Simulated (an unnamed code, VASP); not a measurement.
## One calculation of Cs2AgBiBr6, two programs

File POSCAR:

```
Cs2AgBiBr6
1.0
    0.0000000000      5.6161000000      5.6161000000
    5.6161000000      0.0000000000      5.6161000000
    5.6161000000      5.6161000000      0.0000000000
Cs Ag Bi Br
2 1 1 6
Direct
    0.2500000000      0.2500000000      0.2500000000
    0.7500000000      0.7500000000      0.7500000000
    0.5000000000      0.5000000000      0.5000000000
    0.0000000000      0.0000000000      0.0000000000
    0.2532734359      0.7467265641      0.2532734359
    0.2532734359      0.7467265641      0.7467265641
    0.7467265641      0.2532734359      0.7467265641
    0.7467265641      0.2532734359      0.2532734359
    0.2532734359      0.2532734359      0.7467265641
    0.7467265641      0.7467265641      0.2532734359
```

File INCAR.step1:

```
PREC = Accurate
ENCUT = 520
ISMEAR = -1
SIGMA = 0.02
LREAL = F
LASPH = T
NELM = 100
NBANDS = 54
GGA = PE
ALGO = Normal
EDIFF = 1E-4
LWAVE = T
LCHARG = F
```

File INCAR.step2:

```
PREC = Accurate
ENCUT = 520
EDIFF = 1E-8
ISMEAR = -1
SIGMA = 0.02
LREAL = F
LASPH = T
NELM = 100
ALGO = Normal
ISIF = 2
LWAVE = F
LCHARG = F
METAGGA = R2SCAN
LMIXTAU = T
LEFG = T
NBANDS = 54
ISTART = 1
```

File KPOINTS:

```
Automatic mesh
0
Gamma
  5 5 5
```

Input for the unnamed code:

```yaml
crystal:
  lattice:
    - [0.0, 5.6161, 5.6161]
    - [5.6161, 0.0, 5.6161]
    - [5.6161, 5.6161, 0.0]
  atoms:
    - { symbol: Cs, position: [0.25, 0.25, 0.25] }
    - { symbol: Cs, position: [0.75, 0.75, 0.75] }
    - { symbol: Ag, position: [0.5, 0.5, 0.5] }
    - { symbol: Bi, position: [0.0, 0.0, 0.0] }
    - { symbol: Br, position: [0.2532734359, 0.7467265641, 0.2532734359] }
    - { symbol: Br, position: [0.2532734359, 0.7467265641, 0.7467265641] }
    - { symbol: Br, position: [0.7467265641, 0.2532734359, 0.7467265641] }
    - { symbol: Br, position: [0.7467265641, 0.2532734359, 0.2532734359] }
    - { symbol: Br, position: [0.2532734359, 0.2532734359, 0.7467265641] }
    - { symbol: Br, position: [0.7467265641, 0.7467265641, 0.2532734359] }
kpoints:
  mp_grid: { grid: [5, 5, 5] }
scf:
  occupations: { method: fermi_dirac, width: 0.02 }
hamiltonian:
  xc: r2scan
  pseudopotentials: { kind: paw }
output:
  forces: true
  stress: true
  populations: true
  efg:
    quadrupole_moments_barn: { Cs: -0.00343, Bi: -0.516, Br: 0.2579 }
    contact_densities: true
  write_density: true
  write_potential: true
  elf: true
  volumetric_format: npy
```

Alike in both runs: task electric field gradients; functional r2SCAN; k mesh 5 × 5 × 5; occupations fermi-dirac, width 0.02 eV; no spin polarisation.

|  | VASP | unnamed code |
| --- | --- | --- |
| version | VASP 6.6.1 | unnamed code |
| potentials or method | VASP PAW PBE potentials, release 64 (Cs_sv, Ag, Bi_d, Br) | plane-wave PAW, scalar-relativistic |
| plane-wave cutoff (eV) | 520 | 500 |
| valence electrons in the cell | 86 | 94 |

```csv
,VASP,unnamed code,unnamed code less VASP
gap on the k mesh at the Fermi level (eV),1.82,1.83,+0.016
pressure (GPa),0.7,0.7,0.00
rms of the force components (eV/Å),0.025,0.028,+0.0030
size of Vzz on the site where it differs most (V/Å²),267.3,277.9,+10.67
```

VASP's potentials were made for PBE, not for r2SCAN. Atom by atom the forces differ by 0.003 eV/Å (rms over components). VASP's potentials hold 86 valence electrons a cell and the unnamed code's 94, so a difference there can come from the potentials and not from the codes.

Neither program's run includes spin-orbit coupling.

Time and hardware:

- unnamed code: 77 s of wall time on 1 thread of an Arm Neoverse N1, started by `dft run input.yaml --threads 1 --pin off --max-ram 3072MiB --backend cpu --events-out ev --progress --plain --runs-dir out`.

Each time is that of a single run on a shared host, so it is rough. A run may also have computed things that aren't shown. The unnamed code was a development build. These times show the scale of the cost.
